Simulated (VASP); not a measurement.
# MoS2 in VASP: further runs, part 2 of 2

VASP 6.6.1. The steps go on from the part before.

### 3 Vibrations by perturbation theory, LDA

This run uses another cell than the first one.

Input file INCAR:

```
  ALGO = Normal
  EDIFF = 1E-8
  ENCUT = 520
  IBRION = 8
  ISIF = 2
  ISMEAR = 0
  LASPH = True
  LCHARG = False
  LREAL = False
  LWAVE = False
  NELM = 80
  NSW = 1
  PREC = Accurate
  SIGMA = 0.01
```

Input file KPOINTS:

```
k-points
0
Gamma
  12 12 1
```

Input file POSCAR:

```
MoS2
1.0
    3.1354689840      0.0000000000      0.0000000000
   -1.5677344920      2.7153957929      0.0000000000
    0.0000000000      0.0000000000     18.1200000000
S Mo
2 1
Direct
    0.3333333333      0.6666666667      0.4146004221
    0.3333333333      0.6666666667      0.5853995779
    0.6666666667      0.3333333333      0.5000000000
```

Potentials or basis: VASP PAW LDA potentials, release 64 (S, Mo_sv).

Launch:

```sh
$ cat potpaw_LDA.64/S/POTCAR potpaw_LDA.64/Mo_sv/POTCAR > POTCAR
$ mpirun -np 1 vasp_std > vasp.out
```

OUTCAR:

```text
EDIFF = 1E-8
   ENCUT = 520
   IBRION = 8
   ISIF = 2
   ISMEAR = 0
   LASPH = True
   LREAL = False
   NELM = 80
   NSW = 1
   PREC = Accurate

 ion  position               nearest neighbor table
   1  0.333  0.667  0.415-   3 2.38   3 2.38   3 2.38
   2  0.333  0.667  0.585-   3 2.38   3 2.38   3 2.38
   3  0.667  0.333  0.500-   1 2.38   2 2.38   1 2.38   2 2.38   1 2.38   2 2.38

  LATTYP: Found a hexagonal cell.
 ALAT       =     3.1354689840
 C/A-ratio  =     5.7790397840

  Lattice vectors:

 A1 = (   3.1354689840,   0.0000000000,   0.0000000000)
 A2 = (  -1.5677344920,   2.7153957929,   0.0000000000)
 A3 = (   0.0000000000,   0.0000000000,  18.1200000000)

Analysis of symmetry for initial positions (statically):
=====================================================================
 Subroutine PRICEL returns:
 Original cell was already a primitive cell.

 Routine SETGRP: Setting up the symmetry group for a
 hexagonal supercell.

 Subroutine GETGRP returns: Found 12 space group operations
 (whereof 12 operations were pure point group operations)
 out of a pool of 24 trial point group operations.

The static configuration has the point symmetry D_3h.

Analysis of symmetry for dynamics (positions and initial velocities):
=====================================================================
 Subroutine PRICEL returns:
 Original cell was already a primitive cell.

 Routine SETGRP: Setting up the symmetry group for a
 hexagonal supercell.

 Subroutine GETGRP returns: Found 12 space group operations
 (whereof 12 operations were pure point group operations)
 out of a pool of 24 trial point group operations.

The dynamic configuration has the point symmetry D_3h.

 Subroutine INISYM returns: Found 12 space group operations
 (whereof 12 operations are pure point group operations),
 and found     1 'primitive' translations

----------------------------------------------------------------------------------------

                                     Primitive cell

  volume of cell :     154.2744

  direct lattice vectors                    reciprocal lattice vectors
     3.135468984  0.000000000  0.000000000     0.318931555  0.184135219  0.000000000
    -1.567734492  2.715395793  0.000000000     0.000000000  0.368270439  0.000000000
     0.000000000  0.000000000 18.120000000     0.000000000  0.000000000  0.055187638

  length of vectors
     3.135468984  3.135468984 18.120000000     0.368270439  0.368270439  0.055187638

  position of ions in fractional coordinates (direct lattice)
     0.333333333  0.666666667  0.414600422
[... 512 lines left out ...]
------------------------ aborting loop because EDIFF is reached ----------------------------------------

  FORCE on cell =-STRESS in cart. coord.  units (eV):
  Direction    XX          YY          ZZ          XY          YZ          ZX
  --------------------------------------------------------------------------------------
  -------------------------------------------------------------------------------------
  Total       -0.4229675     -0.4229675      0.0202417     -0.0000000      0.0000000     -0.0000000
  in kB       -4.3926205     -4.3926205      0.2102155     -0.0000000      0.0000000     -0.0000000
  external PRESSURE =      -2.8583418 kB  Pullay stress =       0.0000000 kB

 VOLUME and BASIS-vectors are now :
 -----------------------------------------------------------------------------
  energy-cutoff  :      520.00
  volume of cell :      154.27
      direct lattice vectors                 reciprocal lattice vectors
     3.135468984  0.000000000  0.000000000     0.318931555  0.184135219  0.000000000
    -1.567734492  2.715395793  0.000000000     0.000000000  0.368270439  0.000000000
     0.000000000  0.000000000 18.120000000     0.000000000  0.000000000  0.055187638

 POSITION                                       TOTAL-FORCE (eV/Angst)
 -----------------------------------------------------------------------------------
     -0.00000      1.81026      7.51256        -0.000000      0.000000     -0.014674
     -0.00000      1.81026     10.60744        -0.000000      0.000000      0.014674
      1.56773      0.90513      9.06000         0.000000      0.000000      0.000000
 -----------------------------------------------------------------------------------
    total drift:                               -0.000000      0.000000      0.000000

  FREE ENERGIE OF THE ION-ELECTRON SYSTEM (eV)
  ---------------------------------------------------
  free  energy   TOTEN  =       -24.3648875064 eV

  energy  without entropy=      -24.3648875064  energy(sigma->0) =      -24.36488751

[... ionic steps 2 to 9 ...]

--------------------------------------- Ionic step       10  -------------------------------------------

------------------------ aborting loop because EDIFF is reached ----------------------------------------

[... ionic steps 11 to 11 ...]

--------------------------------------- Ionic step       12  -------------------------------------------

 Free energy of the ion-electron system (eV)
  ---------------------------------------------------
  ---------------------------------------------------
  free energy    TOTEN  =        -0.87574073 eV

  energy without entropy =       -0.87574073

------------------------ aborting loop because EDIFF is reached ----------------------------------------

 INTERNAL STRAIN TENSOR  FOR ION    3  DIRECTION 3   (eV/Angst):
 -----------------------------------------------------------------------------
    -0.00009 -0.00000 -0.00000
    -0.00000 -0.00009  0.00000
     0.00000 -0.00000 -0.00007

 INTERNAL STRAIN TENSOR FOR ION    3 for displacements in x,y,z  (eV/Angst):
          X           Y           Z          XY          YZ          ZX
  --------------------------------------------------------------------------------
  x     0.00000     0.00000     0.00000     6.50114     0.00000     0.00000
  y     6.50114    -6.50114     0.00000     0.00000     0.00000     0.00000
  z     0.00000     0.00000     0.00000     0.00000     0.00000     0.00000

 SECOND DERIVATIVES (NOT SYMMETRIZED)
 ------------------------------------
               1X          1Y          1Z          2X          2Y          2Z          3X          3Y          3Z
  1X   -10.273370    0.000000    0.000000   -0.476501    0.000000   -0.000000   10.749872   -0.000000    0.000000
  1Y     0.000000  -10.273370    0.000000    0.000000   -0.476501    0.000000   -0.000000   10.749872    0.000000
  1Z    -0.000000    0.000000  -17.949220    0.000000    0.000000    1.939395    0.000000    0.000000   16.009825
  2X    -0.476501    0.000000    0.000000  -10.273370   -0.000000    0.000000   10.749872    0.000000    0.000000
  2Y     0.000000   -0.476501    0.000000    0.000000  -10.273370    0.000000   -0.000000   10.749872    0.000000
  2Z     0.000000    0.000000    1.939395    0.000000    0.000000  -17.949220    0.000000   -0.000000   16.009825
  3X    10.775076    0.000000    0.000000   10.775076    0.000000    0.000000  -21.550153    0.000000    0.000000
  3Y     0.000000   10.775076    0.000000    0.000000   10.775076    0.000000   -0.000000  -21.550153    0.000000
  3Z     0.000000   -0.000000   15.996409    0.000000    0.000000   15.996409    0.000000    0.000000  -31.992818

 Eigenvectors and eigenvalues of the dynamical matrix
 ----------------------------------------------------

   1 f  =   14.266142 THz    89.636815 2PiTHz  475.867280 cm-1    58.999997 meV
             X         Y         Z           dx          dy          dz
     -0.000000  1.810264  7.512560     0.000000   -0.000000    0.547520
     -0.000000  1.810264 10.607440     0.000000   -0.000000    0.547520
      1.567734  0.905132  9.060000    -0.000000    0.000000   -0.632806
[... 43 lines left out ...]
   9 f/i=    0.006714 THz     0.042183 2PiTHz    0.223940 cm-1     0.027765 meV
             X         Y         Z           dx          dy          dz
     -0.000000  1.810264  7.512560    -0.162721    0.417283   -0.000000
     -0.000000  1.810264 10.607440    -0.162721    0.417283   -0.000000
      1.567734  0.905132  9.060000    -0.281134    0.720941   -0.000000

--------------------------------------------------------------------------------------------------------

 ELASTIC MODULI CONTR FROM IONIC RELAXATION (kBar)
 Direction    XX          YY          ZZ          XY          YZ          ZX
 --------------------------------------------------------------------------------
 XX        -145.1865   -102.7646   -349.8425     -0.0000      0.0000      0.0000
 YY        -102.7646   -145.1865   -349.8425     -0.0000      0.0000      0.0000
 ZZ        -349.8425   -349.8425   -987.2091     -0.0000      0.0000      0.0000
 XY          -0.0000     -0.0000     -0.0000    -21.2110      0.0000      0.0000
 YZ           0.0000      0.0000      0.0000      0.0000   -524.8947      0.0000
 ZX           0.0000      0.0000      0.0000      0.0000      0.0000   -417.9550
 --------------------------------------------------------------------------------
```

stdout:

```text
POSCAR found type information on POSCAR S Mo
 POSCAR found :  2 types and       3 ions
 scaLAPACK will be used
 LDA part: xc-table for (Slater(with rela. corr.)+CA(PZ))
 , standard interpolation
 POSCAR, INCAR and KPOINTS ok, starting setup
 FFT: planning ... GRIDC
 FFT: planning ... GRID_SOFT
 FFT: planning ... GRID
 WAVECAR not read
 entering main loop
 Linear response reoptimize wavefunctions to high precision
 Linear response DOF=           4
 Linear response progress:
 first order change of Fermi-energy  -0.10981E-03
 force on displaced ion       1 direction 1 : -10.273   0.001   0.000
 Linear response progress:
 first order change of Fermi-energy   0.12502E+01
 force on displaced ion       1 direction 3 :   0.000   0.000 -17.949
 Linear response progress:
 first order change of Fermi-energy  -0.27160E-03
 force on displaced ion       3 direction 1 : -21.550   0.003   0.000
 Linear response progress:
 first order change of Fermi-energy   0.54224E-05
 force on displaced ion       3 direction 3 :   0.000  -0.000 -31.993
 Linear response finished
```

Wall time 14 min (1 thread of Intel Xeon 8259CL, shared host); peak memory 0.65 GiB.

What came out:

```
Highest phonon frequency at Γ, LO-TO splitting left out : 476 cm⁻¹
```

Phonon frequencies in cm⁻¹ (negative: imaginary):
```
              q point                    frequencies
(0.000, 0.000, 0.000)  0 0 0 288 288 390 390 411 476
```

### 4 Vibrations by perturbation theory, LDA

This run uses another cell than the first one.

Input file INCAR:

```
ALGO = Normal
EDIFF = 1E-8
ENCUT = 520
GGA = CA
IBRION = 8
ISIF = 2
ISMEAR = 0
LASPH = T
LCHARG = F
LREAL = F
LWAVE = F
NBANDS = 20
NELM = 80
NSW = 1
PREC = Accurate
SIGMA = 0.01
```

KPOINTS is that of step 3.

Input file POSCAR:

```
MoS2
1.0
    3.1510683322      0.0000000000      0.0000000000
   -1.5755341661      2.7289052247      0.0000000000
    0.0000000000      0.0000000000     18.1200000000
S Mo
2 1
Direct
    0.3333333333      0.6666666667      0.4148994348
    0.3333333333      0.6666666667      0.5851005652
    0.6666666667      0.3333333333      0.5000000000
```

Potentials or basis: VASP PAW LDA potentials, release 64 (S, Mo_sv).

Launch:

```sh
$ cat potpaw_LDA.64/S/POTCAR potpaw_LDA.64/Mo_sv/POTCAR > POTCAR
$ mpirun -np 1 vasp_std > vasp.out
```

OUTCAR:

```text
EDIFF = 1E-8
   ENCUT = 520
   GGA = CA
   IBRION = 8
   ISIF = 2
   ISMEAR = 0
   LASPH = T
   LREAL = F
   NELM = 80
   NSW = 1
   PREC = Accurate

 ion  position               nearest neighbor table
   1  0.333  0.667  0.415-   3 2.38   3 2.38   3 2.38
   2  0.333  0.667  0.585-   3 2.38   3 2.38   3 2.38
   3  0.667  0.333  0.500-   1 2.38   2 2.38   1 2.38   2 2.38   1 2.38   2 2.38

  LATTYP: Found a hexagonal cell.
 ALAT       =     3.1510683322
 C/A-ratio  =     5.7504306761

  Lattice vectors:

 A1 = (   3.1510683322,   0.0000000000,   0.0000000000)
 A2 = (  -1.5755341661,   2.7289052247,   0.0000000000)
 A3 = (   0.0000000000,   0.0000000000,  18.1200000000)

Analysis of symmetry for initial positions (statically):
=====================================================================
 Subroutine PRICEL returns:
 Original cell was already a primitive cell.

[... 673 lines left out ...]
  x     0.00000    -0.00000     0.00000     6.36489     0.00000     0.00000
  y     6.36489    -6.36489     0.00000     0.00000     0.00000     0.00000
  z     0.00000     0.00000     0.00000     0.00000    -0.00000     0.00000

 SECOND DERIVATIVES (NOT SYMMETRIZED)
 ------------------------------------
               1X          1Y          1Z          2X          2Y          2Z          3X          3Y          3Z
  1X   -10.178646    0.000000   -0.000000   -0.453990    0.000000    0.000000   10.632636    0.000000   -0.000000
  1Y    -0.000000  -10.178646   -0.000000    0.000000   -0.453990    0.000000    0.000000   10.632636    0.000000
  1Z     0.000000   -0.000000  -17.836944    0.000000    0.000000    1.983460    0.000000    0.000000   15.853484
  2X    -0.453990   -0.000000    0.000000  -10.178646   -0.000000    0.000000   10.632636    0.000000    0.000000
  2Y     0.000000   -0.453990    0.000000   -0.000000  -10.178646    0.000000    0.000000   10.632636    0.000000
  2Z     0.000000    0.000000    1.983460   -0.000000    0.000000  -17.836944    0.000000    0.000000   15.853484
  3X    10.641510    0.000000    0.000000   10.641510    0.000000    0.000000  -21.283020   -0.000000    0.000000
  3Y     0.000000   10.641510   -0.000000    0.000000   10.641510    0.000000    0.000000  -21.283020    0.000000
  3Z     0.000000    0.000000   15.840680    0.000000   -0.000000   15.840680   -0.000000    0.000000  -31.681359

 Eigenvectors and eigenvalues of the dynamical matrix
 ----------------------------------------------------

   1 f  =   14.196401 THz    89.198617 2PiTHz  473.540957 cm-1    58.711570 meV
             X         Y         Z           dx          dy          dz
     -0.000000  1.819270  7.517978    -0.000000    0.000000    0.547517
     -0.000000  1.819270 10.602022     0.000000    0.000000    0.547517
      1.575534  0.909635  9.060000    -0.000000    0.000000   -0.632812
[... 43 lines left out ...]
   9 f/i=    0.002810 THz     0.017657 2PiTHz    0.093740 cm-1     0.011622 meV
             X         Y         Z           dx          dy          dz
     -0.000000  1.819270  7.517978     0.000000   -0.000000   -0.447465
     -0.000000  1.819270 10.602022    -0.000000   -0.000000   -0.447465
      1.575534  0.909635  9.060000     0.000000    0.000000   -0.774306

--------------------------------------------------------------------------------------------------------

 ELASTIC MODULI CONTR FROM IONIC RELAXATION (kBar)
 Direction    XX          YY          ZZ          XY          YZ          ZX
 --------------------------------------------------------------------------------
 XX        -140.1245    -99.3682   -340.3859     -0.0000      0.0000     -0.0000
 YY         -99.3682   -140.1245   -340.3859     -0.0000     -0.0000      0.0000
 ZZ        -340.3859   -340.3859   -967.5667     -0.0000      0.0000      0.0000
 XY          -0.0000     -0.0000     -0.0000    -20.3782      0.0000     -0.0000
 YZ          -0.0000     -0.0000      0.0000      0.0000   -511.2940     -0.0000
 ZX          -0.0000      0.0000      0.0000     -0.0000     -0.0000   -405.9780
 --------------------------------------------------------------------------------
```

It took 17 min on 1 thread of Intel Xeon 8259CL, shared host; peak memory 0.62 GiB.

Results:

| Item | Value |
| --- | --- |
| Highest phonon frequency at Γ, LO-TO splitting left out | 474 cm⁻¹ |

Phonon frequencies in cm⁻¹ (negative: imaginary):
| q point | frequencies |
| --- | --- |
| (0.000, 0.000, 0.000) | 0 0 0 287 287 388 388 410 474 |
